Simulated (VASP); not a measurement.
Set up this calculation in VASP 6.6.1, as the native input.

| Property | Result |
| --- | --- |
| Task | single point |
| Functional | PBE |
| Potentials or basis | VASP PAW PBE potentials, release 64 (Ni_sv_GW, O) |
| Cutoff | 700 eV |
| k mesh | 12 × 12 × 12 |
| Occupations | gaussian, width 0.02 eV |
| Spin | collinear spin, ferromagnetic start |
| Starting moments | [1.91, 0.21] μB |
| Hubbard terms | Ni d U = 6.2 eV |
| Dipole correction | no |
| Further INCAR settings | ALGO = Normal; EDIFF = 1e-06; NBANDS = 23 |

The structure of NiO lies in POSCAR:

```
NiO
1.0
    0.0000000000      2.1337376274      2.1337376274
    2.1337376274      0.0000000000      2.1337376274
    2.1337376274      2.1337376274      0.0000000000
Ni O
1 1
Direct
    0.0000000000      0.0000000000      0.0000000000
    0.5000000000      0.5000000000      0.5000000000
```

One way to write it, as run:

INCAR

```
SYSTEM = NiO
PREC = Accurate ; ENCUT = 700
EDIFF = 1E-6 ; ISMEAR = 0
SIGMA = 0.02 ; LREAL = .FALSE.
LASPH = .TRUE. ; NELM = 200
ALGO = Normal ; ISIF = 2
LWAVE = .FALSE. ; LCHARG = .TRUE.
ISPIN = 2 ; MAGMOM = 1.91 0.21
LORBIT = 11 ; LMAXMIX = 4
LDAU = .TRUE. ; LDAUTYPE = 2
LDAUL = 2 -1 ; LDAUU = 6.2 0
LDAUJ = 0 0 ; LDAUPRINT = 1
GGA = PE ; LELF = .TRUE.
LVHAR = .TRUE. ; NBANDS = 23
GGA_COMPAT = .FALSE.
```

KPOINTS

```
regular mesh
0
G
  12 12 12
  0 0 0
```

Potentials or basis: VASP PAW PBE potentials, release 64 (Ni_sv_GW, O).

Command:

```console
$ cat potpaw_PBE.64/Ni_sv_GW/POTCAR potpaw_PBE.64/O/POTCAR > POTCAR
$ mpirun -np 1 vasp_std > vasp.out
```

Results of the run:

```yaml
Pressure: -2.2 GPa
Band_gap_on_the_k_mesh: 2.00 eV (least direct gap 3.17 eV)
Net_moment: 2.00 μB per cell
Site_moments: Ni +1.80; O +0.16 μB
Valence_electrons_inside_the_program's_atomic_spheres: Ni 16.07; O 5.01
```

Caveat: a cell with one magnetic atom can't hold antiferromagnetic order, which such compounds often take.

Wall time 4.2 min on 1 thread of AMD EPYC 7R43 64-Core Processor (Zen 3), with other jobs on the host, peak memory 0.21 GiB.
